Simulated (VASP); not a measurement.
# AcSi2Ni2 (I4/mmm) in VASP: relaxation of shape and atoms at fixed volume with PBE

Aim: the relaxation of shape and atoms at fixed volume of AcSi2Ni2 with PBE.

Everything below comes from runs of VASP 6.6.1. Logs are shortened: lines on timing, memory, paths and dates and some standing lists are left out, and cuts for length are marked.

### 1 The cell of the first run

It takes space group I4/mmm (No. 139, tetragonal). The conventional cell has a = 4.300 Å, b = 4.300 Å, c = 11.918 Å, α = 90.00°, β = 90.00°, γ = 90.00°. Ac (site symmetry 4/mmm) has 10 Si at 3.66 to 3.92 Å and 8 Ni at 3.67 Å and 4 Ac at 4.30 Å within 4.8 Å. Within 3.1 Å of Ni (site symmetry -4m2) lie 4 Si at 2.35 Å and 4 Ni at 3.04 Å. Within 3.1 Å of Si (site symmetry 4mm) lie 4 Ni at 2.35 Å.

### 2 Relaxation of shape and atoms at fixed volume, PBE, collinear spin (22.04 Å³/atom)

The input, INCAR:

```
  PREC = Accurate
  ENCUT = 600
  EDIFF = 1E-6
  ISMEAR = 0
  SIGMA = 0.05
  LREAL = F
  LASPH = T
  NELM = 150
  ALGO = Normal
  ISIF = 4
  LWAVE = F
  LCHARG = F
  ISPIN = 2
  MAGMOM = 0 0.05 0.05 0 0
  LORBIT = 11
  LMAXMIX = 6
  GGA = PE
  IBRION = 2
  NSW = 60
  EDIFFG = -0.04
```

The input, KPOINTS:

```
regular mesh
0
Gamma
  6 6 6
```

The input, POSCAR:

```
AcSi2Ni2
1.0
   -2.1500398530      2.1500398530      5.9591922286
    2.1500398530     -2.1500398530      5.9591922286
    2.1500398530      2.1500398530     -5.9591922286
Ac Ni Si
1 2 2
Direct
    0.0000000000      0.0000000000      0.0000000000
    0.7500000000      0.2500000000      0.5000000000
    0.2500000000      0.7500000000      0.5000000000
    0.3286242727      0.3286242727      0.0000000000
    0.6713757273      0.6713757273      0.0000000000
```

Potentials or basis: VASP PAW PBE potentials, release 64 (Ac, Ni, Si).

Started as:

```bash
cat potpaw_PBE.64/Ac/POTCAR potpaw_PBE.64/Ni/POTCAR potpaw_PBE.64/Si/POTCAR > POTCAR
mpirun -np 1 vasp_std > vasp.out
```

OUTCAR:

```text
PREC = Accurate
   ENCUT = 600
   EDIFF = 1E-6
   ISMEAR = 0
   LREAL = F
   LASPH = T
   NELM = 150
   ISIF = 4
   ISPIN = 2
   LORBIT = 11
   GGA = PE
   IBRION = 2
   NSW = 60
   EDIFFG = -0.04

 ion  position               nearest neighbor table
   1  0.000  0.000  0.000-
   2  0.750  0.250  0.500-   4 2.35   5 2.35   4 2.35   5 2.35   3 3.04   3 3.04   3 3.04   3 3.04

   3  0.250  0.750  0.500-   4 2.35   5 2.35   4 2.35   5 2.35   2 3.04   2 3.04   2 3.04   2 3.04

   4  0.329  0.329  0.000-   2 2.35   3 2.35   3 2.35   2 2.35
   5  0.671  0.671  0.000-   3 2.35   2 2.35   2 2.35   3 2.35

  LATTYP: Found a body centered tetragonal cell.
 ALAT       =     4.3000797060
 C/A-ratio  =     2.7716659393

  Lattice vectors:

 A1 = (  -2.1500398530,   2.1500398530,   5.9591922286)
 A2 = (   2.1500398530,  -2.1500398530,   5.9591922286)
 A3 = (   2.1500398530,   2.1500398530,  -5.9591922286)

Analysis of symmetry for initial positions (statically):
=====================================================================
 Subroutine PRICEL returns:
 Original cell was already a primitive cell.

 Routine SETGRP: Setting up the symmetry group for a
 body centered tetragonal supercell.

 Subroutine GETGRP returns: Found 16 space group operations
 (whereof 16 operations were pure point group operations)
 out of a pool of 16 trial point group operations.

The static configuration has the point symmetry D_4h.

Analysis of symmetry for dynamics (positions and initial velocities):
=====================================================================
 Subroutine PRICEL returns:
 Original cell was already a primitive cell.

 Routine SETGRP: Setting up the symmetry group for a
 body centered tetragonal supercell.

 Subroutine GETGRP returns: Found 16 space group operations
 (whereof 16 operations were pure point group operations)
 out of a pool of 16 trial point group operations.

The dynamic configuration has the point symmetry D_4h.

Analysis of structural, dynamic, and magnetic symmetry:
=====================================================================
 Subroutine PRICEL returns:
 Original cell was already a primitive cell.

 Routine SETGRP: Setting up the symmetry group for a
 body centered tetragonal supercell.

 Subroutine GETGRP returns: Found 16 space group operations
 (whereof 16 operations were pure point group operations)
 out of a pool of 16 trial point group operations.

The overall configuration has the point symmetry D_4h.

 Subroutine INISYM returns: Found 16 space group operations
 (whereof 16 operations are pure point group operations),
 and found     1 'primitive' translations

----------------------------------------------------------------------------------------

                                     Primitive cell

  volume of cell :     110.1895

  direct lattice vectors                    reciprocal lattice vectors
    -2.150039853  2.150039853  5.959192229     0.000000000  0.232553829  0.083903989
     2.150039853 -2.150039853  5.959192229     0.232553829  0.000000000  0.083903989
     2.150039853  2.150039853 -5.959192229     0.232553829  0.232553829  0.000000000

  length of vectors
     6.690090788  6.690090788  6.690090788     0.247226946  0.247226946  0.328880779

  position of ions in fractional coordinates (direct lattice)
     0.000000000  0.000000000  0.000000000
     0.750000000  0.250000000  0.500000000
     0.250000000  0.750000000  0.500000000
     0.328624273  0.328624273  0.000000000
     0.671375727  0.671375727  0.000000000

  ion indices of the primitive-cell ions
   primitive index   ion index
                 1           1
                 2           2
                 3           3
                 4           4
                 5           5

----------------------------------------------------------------------------------------

 KPOINTS: regular mesh

Automatic generation of k-mesh.
 Grid dimensions read from file:
 generate k-points for:    6    6    6

 Generating k-lattice:

  Cartesian coordinates                     Fractional coordinates (reciprocal lattice)
     0.000000000  0.038758971  0.013983998     0.166666667  0.000000000  0.000000000
     0.038758971  0.000000000  0.013983998     0.000000000  0.166666667  0.000000000
     0.038758971  0.038758971  0.000000000     0.000000000  0.000000000  0.166666667

  Length of vectors
     0.041204491  0.041204491  0.054813463

  Shift w.r.t. Gamma in fractional coordinates (k-lattice)
     0.000000000  0.000000000  0.000000000

 Subroutine IBZKPT returns following result:
 ===========================================

 Found     30 irreducible k-points:

 Following reciprocal coordinates:
            Coordinates               Weight
  0.000000  0.000000  0.000000      1.000000
  0.166667  0.000000 -0.000000      8.000000
  0.333333  0.000000 -0.000000      8.000000
  0.500000  0.000000 -0.000000      4.000000
  0.166667  0.166667  0.000000      8.000000
  0.333333  0.166667 -0.000000     16.000000
[... 16 lines left out ...]
 -0.333333 -0.333333  0.166667      8.000000
 -0.166667 -0.333333  0.166667      8.000000
 [... further k-points ...]
   k-points           NKPTS =     30   k-points in BZ     NKDIM =     30   number of bands    NBANDS=     23
   number of dos      NEDOS =    301   number of ions     NIONS =      5
   total plane-waves  NPLWV = 157464
   dimension x,y,z NGX =    54 NGY =   54 NGZ =   54
   dimension x,y,z NGXF=   108 NGYF=  108 NGZF=  108
   ions per type =               1   2   2
   NGX,Y,Z   is equivalent  to a cutoff of  13.42, 13.42, 13.42 a.u.
   NGXF,Y,Z  is equivalent  to a cutoff of  26.84, 26.84, 26.84 a.u.
 SYSTEM =  unknown system
   PREC   = accura    normal or accurate (medium, high low for compatibility)
   ISTART =      0    job   : 0-new  1-cont  2-samecut
   ICHARG =      2    charge: 1-file 2-atom 10-const
   ISPIN  =      2    spin polarized calculation?
   LNONCOLLINEAR =      F non collinear calculations
   LSORBIT =      F    spin-orbit coupling
   LASPH  =      T    aspherical Exc in radial PAW
   ENCUT  =  600.0 eV  44.10 Ry    6.64 a.u.  13.36 13.36 13.36*2*pi/ulx,y,z
   NELM   =    150;   NELMIN=  2; NELMDL= -5     # of ELM steps
   EDIFF  = 0.1E-05   stopping-criterion for ELM
   LREAL  =      F    real-space projection
   EDIFFG = -.4E-01   stopping-criterion for IOM
   NSW    =     60    number of steps for IOM
   IBRION =      2    ionic relax: 0-MD 1-quasi-New 2-CG
   NFREE  =      1    steps in history (QN), initial steepest desc. (CG)
   ISIF   =      4    stress and relaxation
   ISYM   =      2    0-nonsym 1-usesym 2-fastsym
   POTIM  = 0.5000    time-step for ionic-motion
   TEBEG  =    0.0;   TEEND  =   0.0 temperature during run
   PSTRESS=    0.0 pullay stress
   NELECT =      39.0000    total number of electrons
   NUPDOWN=      -1.0000    fix difference up-down
   EMIN   =  10.00;   EMAX   =-10.00  energy-range for DOS
   EFERMI =   0.00;   METHOD = LEGACY
   ISMEAR =     0;   SIGMA  =   0.05  broadening in eV -4-tet -1-fermi 0-gaus
   EFERMI_NEDOS =   21; number of points for ismear=-14 and -15
   IALGO  =     38    algorithm
   IMIX   =      4    mixing-type and parameters
     AMIX     =   0.40;   BMIX     =  1.00
     AMIX_MAG =   1.60;   BMIX_MAG =  1.00
  volume/ion in A,a.u.               =      22.04       148.72
  Fermi-wavevector in a.u.,A,eV,Ry     =   1.158020  2.188341 18.245567  1.341011
  Thomas-Fermi vector in A             =   2.294627
   LORBIT       =     11    0 simple, 1 ext, 2 COOP (PROOUT), +10 PAW based schemes
   GGA     = PE    functional components
   LHFCALC =     F    Hartree Fock is set to
   AEXX    =    0.0000 exact exchange contribution
   IVDW    =     0    specifies the selected vdW correction
   LEPSILON=     F    determine dielectric tensor
   LRPA    =     F    only Hartree local field effects (RPA)
 conjugate gradient relaxation of ions
 spin polarized calculation
 Gauss-broadening in eV      SIGMA  =   0.05
  energy-cutoff  :      600.00
  volume of cell :      110.19
 maximum number of plane-waves:      3700
 NGX is ok and might be reduce to    54
   NGX = 27   NGY = 27   NGZ = 27

--------------------------------------- Ionic step        1  -------------------------------------------

 number of electron      38.9999998 magnetization      -0.0051948

 number of electron      38.9999998 magnetization       0.0000867

 Free energy of the ion-electron system (eV)
  ---------------------------------------------------
  ext. energy  EPLUGINS =         0.00000000
  ---------------------------------------------------
  free energy    TOTEN  =       -28.24162832 eV

  energy without entropy =      -28.23692606  energy(sigma->0) =      -28.23927719

------------------------ aborting loop because EDIFF is reached ----------------------------------------

  FORCE on cell =-STRESS in cart. coord.  units (eV):
  Direction    XX          YY          ZZ          XY          YZ          ZX
  --------------------------------------------------------------------------------------
  -------------------------------------------------------------------------------------
  Total       -6.8971092     -6.8971092     -7.8179284      0.0000000     -0.0000000     -0.0000000
  in kB     -100.2853000   -100.2853000   -113.6741892      0.0000000     -0.0000000     -0.0000000
  external PRESSURE =    -104.7482631 kB  Pullay stress =       0.0000000 kB
[... 149 lines left out ...]
--------------------------------------- Ionic step        5  -------------------------------------------

 number of electron      39.0000002 magnetization      -0.0000157

 number of electron      39.0000002 magnetization       0.0000155

 Free energy of the ion-electron system (eV)
  ---------------------------------------------------
  ext. energy  EPLUGINS =         0.00000000
  ---------------------------------------------------
  free energy    TOTEN  =       -28.26230809 eV

  energy without entropy =      -28.25669570  energy(sigma->0) =      -28.25950189

 E-fermi :   6.3452     XC(G=0): -10.1569

 val. band max:        6.3167390685   @ k =  -0.3333   0.3333   0.1667
 cond. band min:       6.3552339794   @ k =  -0.3333   0.3333   0.0000
 fundamental gap:      0.0384949108
 Fermi energy:         6.3452118934

 spin component 1

 k-point     1 :       0.0000    0.0000    0.0000
  band No.  band energies     occupation
      1     -29.3384      1.00000
      2      -9.0001      1.00000
      3      -8.8721      1.00000
      4      -8.8721      1.00000
      5      -3.2845      1.00000
      6      -0.3887      1.00000
[... 613 lines left out ...]
     22       8.2491      0.00000
     23       8.6396      0.00000

 [... further k-points ...]

 spin component 2

 k-point     1 :       0.0000    0.0000    0.0000
  band No.  band energies     occupation
      1     -29.3384      1.00000
      2      -9.0001      1.00000
      3      -8.8721      1.00000
      4      -8.8721      1.00000
      5      -3.2845      1.00000
      6      -0.3887      1.00000
[... 647 lines left out ...]
  FREE ENERGIE OF THE ION-ELECTRON SYSTEM (eV)
  ---------------------------------------------------
  free  energy   TOTEN  =       -28.2623080876 eV

  energy  without entropy=      -28.2566956965  energy(sigma->0) =      -28.25950189

 reached required accuracy - stopping structural energy minimisation

 total charge

# of ion       s       p       d       f       tot
--------------------------------------------------
    1        2.049   5.577   0.451   0.053   8.130
    2        0.451   0.422   8.385   0.000   9.257
    3        0.451   0.422   8.385   0.000   9.257
    4        0.779   0.799   0.000   0.000   1.578
    5        0.779   0.799   0.000   0.000   1.578
--------------------------------------------------
tot          4.510   8.017  17.220   0.053  29.800

 magnetization (x)

# of ion       s       p       d       f       tot
--------------------------------------------------
    1        0.000   0.000   0.000   0.000   0.000
    2       -0.000  -0.000  -0.000   0.000  -0.000
    3       -0.000  -0.000  -0.000   0.000  -0.000
    4        0.000  -0.000   0.000   0.000  -0.000
    5        0.000  -0.000   0.000   0.000  -0.000
--------------------------------------------------
tot         -0.000  -0.000  -0.000   0.000  -0.000
```

It took 15 min on 1 thread of AMD EPYC 7R13 (Zen 3), shared host; peak memory 0.63 GiB.

What came out:

| Quantity | Value |
| --- | --- |
| Free energy | -28.2623 eV |
| Energy gained by relaxing | 4.1 meV/atom |
| Ionic steps | 5 |
| Pressure after relaxing | -11.6 GPa |
| Largest force after relaxing | 0.028 eV/Å |
| Net moment | 0.00 μB per cell |
| Valence electrons inside the program's atomic spheres | Ac 8.13; Ni 9.26; Si 1.58 |

Forces in eV/Å, atoms in the order of the input:
```
Ac   0.000  0.000  0.000
Ni   0.000  0.000  0.000
Ni   0.000  0.000  0.000
Si   0.000  0.000  0.028
Si   0.000  0.000 -0.028
```

The path:
```tsv
step	energy change (eV)	largest force (eV/Å)	pressure (GPa)	volume (Å³)
1	0.0000	0.2739	-10.47	110.19
2	-0.0107	0.1960	-10.88	110.19
3	-0.0200	0.0646	-11.51	110.19
4	-0.0201	0.0479	-11.59	110.19
5	-0.0207	0.0279	-11.57	110.19
```

Final structure:
```
CELL_PARAMETERS angstrom
-2.16895 2.16895 5.85576
2.16895 -2.16895 5.85576
2.16895 2.16895 -5.85576
ATOMIC_POSITIONS crystal
Ac 0.00000 0.00000 0.00000
Ni 0.75000 0.25000 0.50000
Ni 0.25000 0.75000 0.50000
Si 0.33254 0.33254 0.00000
Si 0.66746 0.66746 0.00000
```

Caveat: spin-orbit coupling is left out, which moves the levels of the heavy elements.
